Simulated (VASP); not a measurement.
A run of VASP 6.6.1 is set up as follows.

Contents of INCAR:

```
PREC = Accurate ; ENCUT = 500
EDIFF = 1E-6 ; ISMEAR = -1
SIGMA = 0.05 ; LREAL = False
LASPH = True ; NELM = 120
ALGO = Normal ; ISIF = 2
LWAVE = False ; LCHARG = False
GGA = PE ; ISYM = 0
NBANDS = 12 ; GGA_COMPAT = False
```

File KPOINTS:

```
Automatic mesh
0
Gamma
  14 14 14
```

Contents of POSCAR:

```
Ta
1.0
    0.0000000061      2.1113233341      2.1113233485
    2.1113233527      0.0000000123      2.1113233422
    2.1113233546      2.1113233298      0.0000000105
Ta
1
Direct
    0.0000000000      0.0000000000      0.0000000000
```

Potentials or basis: VASP PAW PBE potentials, release 64 (Ta_pv).

The run is started by

```bash
$ cat potpaw_PBE.64/Ta_pv/POTCAR > POTCAR
$ mpirun -np 1 vasp_std > vasp.out
```

(1) Estimate the pressure.

(2) What does it give for the band gap on the k mesh?

Answers

(1) 0.0 GPa.

(2) zero (an odd number of electrons rules out a gap without spin polarisation).

Caveat: spin-orbit coupling is left out, which moves the levels of the heavy elements.

The PBE single point behind this needed 2.6 min on one MPI rank of Intel Xeon 8481C. The host was shared, so the time is rough.
